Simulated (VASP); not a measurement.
Here is a VASP 6.6.1 calculation.

File INCAR:

```
PREC     = Accurate       # precision mode
ENCUT    = 400            # plane-wave cutoff, eV
EDIFF    = 1E-6           # SCF threshold, eV
ISMEAR   = 0              # smearing method
SIGMA    = 0.03           # smearing width, eV
LREAL    = F              # projectors in reciprocal space
LASPH    = T              # aspherical terms in the spheres
NELM     = 120            # most SCF steps
ALGO     = Normal         # electronic algorithm
ISIF     = 2              # what is computed and relaxed
LWAVE    = F              # write WAVECAR
LCHARG   = F              # write CHGCAR
LDIPOL   = T            
IDIPOL   = 3            
DIPOL    = 0.5 0.5 0.286
GGA      = PE             # functional
IVDW     = 12             # dispersion correction
NBANDS   = 18             # bands
GGA_COMPAT= F            
NELMDL   = -8
```

KPOINTS

```
Automatic mesh
0
Gamma
  12 12 1
```

The input POSCAR:

```
PtSe2
1.0
    3.7069206503      0.0000000000      0.0000000000
   -1.8534603252      3.2102874530      0.0000000000
    0.0000000000      0.0000000000     29.0400000030
Se Pt
2 1
Direct
    0.3333333333      0.6666666667      0.2405458520
    0.6666666667      0.3333333333      0.3317681975
    0.0000000000      0.0000000000      0.2861570248
```

Potentials or basis: VASP PAW PBE potentials, release 64 (Se, Pt).

The run is started by

```console
$ cat potpaw_PBE.64/Se/POTCAR potpaw_PBE.64/Pt/POTCAR > POTCAR
$ mpirun -np 1 vasp_std > vasp.out
```

(1) Predict the band gap on the k mesh.

(2) Predict the dispersion energy per atom.

Results:

(1) 1.37 eV (least direct gap 1.66 eV).

(2) -0.299 eV.

Caveat: spin-orbit coupling is left out, which moves the levels of the heavy elements.

Run time: the PBE+D3(BJ) single point behind this (3 atoms in its input) took 3.4 min of wall time on one MPI rank of Intel Xeon 8481C. The host was shared with other jobs, which can slow a run.
